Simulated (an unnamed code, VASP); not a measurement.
## BeTe: VASP beside the unnamed code

The input INCAR:

```
PREC = Accurate ; ENCUT = 600
EDIFF = 1E-7 ; ISMEAR = 0
SIGMA = 0.1 ; LREAL = False
LASPH = True ; NELM = 100
ALGO = Normal ; ISIF = 3
LWAVE = False ; LCHARG = False
GGA = PE ; IVDW = 12
IBRION = 2 ; NSW = 90
EDIFFG = -0.04
```

File KPOINTS:

```
regular mesh
0
Gamma
  4 2 4
```

Contents of POSCAR:

```
BeTe
1.0
    3.8831323100      0.0000000000      0.0000000000
    0.0000000000     12.2840603100      0.0000000000
    0.0000000000      0.0000000000      3.8837996100
Be Te
4 4
Direct
    0.0000000000      0.7485911300      0.2671344400
    0.5000000000      0.7514088700      0.7328655600
    0.5000000000      0.2485911300      0.7328655600
    0.0000000000      0.2514088700      0.2671344400
    0.0000000000      0.6392047900      0.7578640800
    0.5000000000      0.8607952100      0.2421359200
    0.5000000000      0.1392047900      0.2421359200
    0.0000000000      0.3607952100      0.7578640800
```

Input for the unnamed code:

```yaml
crystal:
  lattice:
    - [3.88313231, 0.0, 0.0]
    - [0.0, 12.28406031, 0.0]
    - [0.0, 0.0, 3.88379961]
  atoms:
    - { symbol: Be, position: [0.0, 0.74859113, 0.26713444] }
    - { symbol: Be, position: [0.5, 0.75140887, 0.73286556] }
    - { symbol: Be, position: [0.5, 0.24859113, 0.73286556] }
    - { symbol: Be, position: [0.0, 0.25140887, 0.26713444] }
    - { symbol: Te, position: [0.0, 0.63920479, 0.75786408] }
    - { symbol: Te, position: [0.5, 0.86079521, 0.24213592] }
    - { symbol: Te, position: [0.5, 0.13920479, 0.24213592] }
    - { symbol: Te, position: [0.0, 0.36079521, 0.75786408] }
basis:
  ecutwfc: 420
kpoints:
  mp_grid: { grid: [4, 2, 4] }
hamiltonian:
  xc: pbe
  dispersion: d3bj
scf:
  occupations: { method: gaussian, width: 0.1 }
  lower_state_search: "off"
output:
  forces: true
  stress: true
  eigenvalues: true
relax:
  adjacent_minimum: "off"
  f_tol: 0.04
  max_steps: 70
  cell: { stress_tol: 0.4 }
```

Alike in both runs: task relaxation of cell and atoms; functional PBE; dispersion D3(BJ); k mesh 4 × 2 × 4; occupations gaussian, width 0.1 eV; no spin polarisation.

```csv
,VASP,unnamed code
version,VASP 6.6.1,unnamed code
potentials or method,"VASP PAW PBE potentials, release 64 (Be, Te), cutoff 600 eV","scalar-relativistic, plane waves, PAW"
valence electrons in the cell,32,72
```

```csv
,VASP,unnamed code,unnamed code less VASP
"gap on the k mesh at the Fermi level, each at its own relaxed structure (eV)",2.13,2.14,+0.006
relaxed volume (Å³/atom),26.75,26.58,-0.169
relaxed cell length with the largest relative difference (Å),14.341,14.257,-0.0843
```

VASP's potentials hold 32 valence electrons a cell and the unnamed code's 72, so a difference there can come from the potentials and not from the codes.

Spin-orbit coupling is off throughout. Noted on VASP's run: the volume moved by over 15 %.

How long it took:

- unnamed code: 171 s of wall time on 1 thread of an Arm Neoverse N1, started by `dft run input.yaml --threads 1 --pin off --max-ram 2560MiB --backend cpu --events-out ev --progress --plain --runs-dir out`.

Each run was timed once on a shared host, so it is rough. The unnamed code's time covers its whole relaxation, of 7 steps. The unnamed code was a development build.
